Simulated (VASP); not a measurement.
Set up this calculation in VASP 6.6.1, as the native input.

```yaml
Task: single point
Functional: r2SCAN
Potentials_or_basis: VASP PAW PBE potentials, release 64 (Cr_pv)
Cutoff: 550 eV
k_mesh: 15 × 15 × 15
Occupations: fermi-dirac, width 0.1 eV
Spin: no spin polarisation
Dipole_correction: no
Further_INCAR_settings: ALGO = Normal; EDIFF = 1e-06; NBANDS = 12
```

Cr:

```
CELL_PARAMETERS angstrom
2.22098 0.00000 0.00000
0.00000 2.22098 0.00000
0.00000 0.00000 2.22098
ATOMIC_POSITIONS crystal
Cr 0.00000 0.00000 0.00000
```

This isn't the form of Cr at room conditions, which is bcc.

One way to write it, as run:

POSCAR

```
Cr
1.0
    2.2209790440      0.0000000000      0.0000000000
    0.0000000000      2.2209790440      0.0000000000
    0.0000000000      0.0000000000      2.2209790440
Cr
1
Direct
    0.0000000000      0.0000000000      0.0000000000
```

INCAR.step1

```
SYSTEM = Cr
  PREC = Accurate
  ENCUT = 550
  ISMEAR = -1
  SIGMA = 0.1
  LREAL = .FALSE.
  LASPH = .TRUE.
  NELM = 120
  NBANDS = 12
  GGA = PE
  ALGO = Normal
  EDIFF = 1E-5
  LWAVE = .TRUE.
  LCHARG = .FALSE.
  GGA_COMPAT = .FALSE.
```

INCAR.step2

```
SYSTEM = Cr
  PREC = Accurate
  ENCUT = 550
  EDIFF = 1E-6
  ISMEAR = -1
  SIGMA = 0.1
  LREAL = .FALSE.
  LASPH = .TRUE.
  NELM = 120
  ALGO = Normal
  ISIF = 2
  LWAVE = .FALSE.
  LCHARG = .FALSE.
  METAGGA = R2SCAN
  LMIXTAU = .TRUE.
  NBANDS = 12
  ISTART = 1
  GGA_COMPAT = .FALSE.
```

KPOINTS

```
Automatic mesh
0
G
  15 15 15
  0 0 0
```

Potentials or basis: VASP PAW PBE potentials, release 64 (Cr_pv).

Run with:

```bash
$ cat potpaw_PBE.64/Cr_pv/POTCAR > POTCAR
$ cp INCAR.step1 INCAR
$ mpirun -np 1 vasp_std > vasp.out
$ cp INCAR.step2 INCAR
$ mpirun -np 1 vasp_std > vasp.out
```

It gave:

| Quantity | Value |
| --- | --- |
| Pressure | 37.0 GPa |
| Band gap on the k mesh | zero (bands 6 and 7 overlap by 2.32 eV) |

Caveat: the cell stands under pressure; the PAW data sets were made with another functional, which shifts forces and pressure a little; the run has no spin polarisation.

Wall time 44 s on 1 thread of Intel Xeon 8481C, with other jobs on the host, peak memory 0.13 GiB.
